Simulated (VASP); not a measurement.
Here is a VASP 6.6.1 calculation.

The input INCAR:

```
PREC = Accurate ; ENCUT = 520
EDIFF = 1E-6 ; ISMEAR = 0
SIGMA = 0.1 ; LREAL = Auto
LASPH = True ; NELM = 80
ALGO = Fast ; ISIF = 2
LWAVE = False ; LCHARG = False
GGA = PE ; NBANDS = 100
LUSENCCL = False
```

KPOINTS

```
regular mesh
0
Gamma
  5 6 6
```

Contents of POSCAR:

```
Cu5NiAg3Ir5Ru2
1.0
   -3.8619680000      3.8594660000     -3.8305960000
    3.8474860000      3.8479780000      3.8335880000
    3.8259640000     -3.8624590000     -3.7975840000
Ni Cu Ru Ag Ir
1 5 2 3 5
Direct
    0.4922390227      0.7536519048      0.7475330971
    0.4965203811      0.9881428255      0.4939350559
    0.7466845746      0.7519901452      0.5023794663
    0.2532768738      0.5133835516      0.2518468374
    0.0090720952      0.7507034676      0.2527297838
    0.2516934569      0.7465163574      0.9999349900
    0.9953828862      0.0173290794      0.0011825054
    0.7467985360      0.2280263061      0.9921263871
    0.7597709121      0.5117978598      0.7585886316
    0.4973697349      0.2519826565      0.2550160677
    0.5035403340      0.5100163255      0.0081431506
    0.2463595348      0.9853083704      0.7414123748
    0.9900370814      0.2260600450      0.7406003939
    0.2327977912      0.2383841986      0.4927415995
    0.0179289498      0.5054989919      0.4923661085
    0.7562475003      0.0068845842      0.2493568696
```

Potentials or basis: VASP PAW PBE potentials, release 64 (Ni, Cu, Ru_pv, Ag, Ir).

Launch:

```bash
$ cat potpaw_PBE.64/Ni/POTCAR potpaw_PBE.64/Cu/POTCAR potpaw_PBE.64/Ru_pv/POTCAR potpaw_PBE.64/Ag/POTCAR potpaw_PBE.64/Ir/POTCAR > POTCAR
$ mpirun -np 1 vasp_std > vasp.out
```

Task: What does it give for the largest force?

Result: 0.099 eV/Å.

Task: Estimate the pressure.

Result: 0.2 GPa.

Task: What does it give for the band gap on the k mesh?

Result: Zero (an odd number of electrons rules out a gap without spin polarisation).

Stress tensor (GPa, compression positive):
```
 0.17  0.06 -0.04
 0.06  0.27  0.05
-0.04  0.05  0.04
```

Caveat: spin-orbit coupling is left out, which moves the levels of the heavy elements. Spin polarisation is off, so any magnetic state and its effect on volume and gap are missing.

The PBE single point behind this (16 atoms in its input) took 45 min of wall time on one NVIDIA H100 GPU, with one MPI rank of AMD EPYC 7R13 (Zen 3). The host and GPU were shared, so the time is rough.
